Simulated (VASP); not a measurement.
The system is BeS.

```xyz
2
Lattice="0.0000 2.2594 2.2594 2.2594 0.0000 2.2594 2.2594 2.2594 0.0000" Properties=species:S:1:pos:R:3 pbc="T T T"
Be    0.0000    0.0000    0.0000
S     2.2594    2.2594    2.2594
```

This cell differs from its parent crystal: strain -2.5%.

Base run:

* Program: VASP 6.6.1
* Functional: PBE
* Potentials or basis: VASP PAW PBE potentials, release 64 (Be, S)
* Cutoff: 600 eV
* k mesh: 6 × 6 × 6
* Occupations: gaussian, width 0.01 eV
* Spin: no spin polarisation

Its results: band gap on the k mesh 1.02 eV (least direct gap 4.36 eV); pressure 9.2 GPa.

Question: The run is repeated on the same cell with these changes: functional from PBE to HSE06; cutoff from 600 eV to 520 eV. What comes out?

Answer: Band gap on the k mesh 1.79 eV (least direct gap 5.40 eV); pressure 7.5 GPa.

Caveats: the cell stands under pressure; the structure was generated, so it needn't be the stable form of BeS; the PAW data sets were made with another functional, which shifts forces and pressure a little (at least some runs).

A k mesh can miss the band edges.

Wall times with 2 atoms in the input: PBE single point, 3.7 s; HSE06 single point, 3.2 min. They ran on one MPI rank of Intel Xeon Platinum 8488C (Sapphire Rapids). Launch command: `mpirun -np 1 vasp_std > vasp.out`. Each time covers all that its run computed. The hosts were shared, so the times are rough.
